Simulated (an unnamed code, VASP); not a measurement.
**Two plane-wave programs on ZrO2**

File INCAR:

```
PREC     = Accurate       # precision mode
ENCUT    = 600            # plane-wave cutoff, eV
EDIFF    = 1E-6           # SCF threshold, eV
ISMEAR   = 0              # smearing method
SIGMA    = 0.05           # smearing width, eV
LREAL    = F              # projectors in reciprocal space
LASPH    = T              # aspherical terms in the spheres
NELM     = 120            # most SCF steps
ALGO     = Normal         # electronic algorithm
ISIF     = 2              # what is computed and relaxed
LWAVE    = F              # write WAVECAR
LCHARG   = F              # write CHGCAR
GGA      = PE             # functional
NBANDS   = 33             # bands
GGA_COMPAT= F
```

File KPOINTS:

```
Automatic mesh
0
Gamma
  6 6 10
```

The input POSCAR:

```
ZrO2
1.0
    4.8677074977      0.0000000000      0.0000000000
    0.0000000000      4.8677074977      0.0000000000
    0.0000000000      0.0000000000      3.2587998175
Zr O
2 4
Direct
    0.0000000000      0.0000000000      0.0000000000
    0.5000000000      0.5000000000      0.5000000000
    0.6944026700      0.3055973300      0.0000000000
    0.1944026700      0.1944026700      0.5000000000
    0.8055973300      0.8055973300      0.5000000000
    0.3055973300      0.6944026700      0.0000000000
```

Input for the unnamed code:

```yaml
crystal:
  lattice:
    - [4.8677074977, 0.0, 0.0]
    - [0.0, 4.8677074977, 0.0]
    - [0.0, 0.0, 3.2587998175]
  atoms:
    - { symbol: Zr, position: [0.0, 0.0, 0.0] }
    - { symbol: Zr, position: [0.5, 0.5, 0.5] }
    - { symbol: O, position: [0.69440267, 0.30559733, 0.0] }
    - { symbol: O, position: [0.19440267, 0.19440267, 0.5] }
    - { symbol: O, position: [0.80559733, 0.80559733, 0.5] }
    - { symbol: O, position: [0.30559733, 0.69440267, 0.0] }
basis:
  ecutwfc: 420
  fft_grid_basis: typed
kpoints:
  mp_grid: { grid: [6, 6, 10] }
hamiltonian:
  xc: pbe
  pseudopotentials: { kind: paw }
scf:
  occupations: { method: gaussian, width: 0.05 }
output:
  forces: true
  stress: true
  eigenvalues: true
  bader: true
  write_density: true
  volumetric_format: npy
  elf: true
```

Alike in both runs: task single point; functional PBE; k mesh 6 × 6 × 10; occupations gaussian, width 0.05 eV; no spin polarisation.

|  | VASP | unnamed code |
| --- | --- | --- |
| version | VASP 6.6.1 | unnamed code |
| potentials or method | VASP PAW PBE potentials, release 64 (Zr_sv, O) | scalar-relativistic, plane waves, PAW |
| plane-wave cutoff (eV) | 600 | 420 |
| valence electrons in the cell | 48 | 48 |

```tsv
	VASP	unnamed code	unnamed code less VASP
gap on the k mesh at the Fermi level (eV)	3.61	3.62	+0.007
pressure (GPa)	3.1	3.0	-0.10
traceless stress, the component that is largest in VASP (GPa)	-0.19	-0.31	-0.116
```

Run times:

- unnamed code: 81 s of wall time on 1 thread of an Arm Neoverse N1, started by `dft run input.yaml --threads 1 --pin off --max-ram 3072MiB --backend cpu --events-out ev --progress --plain --runs-dir out`.

Each run was timed once on a host shared with other jobs, which can slow it. A time includes anything else that the run computed. The unnamed code was a development build. These times show the scale of the cost.
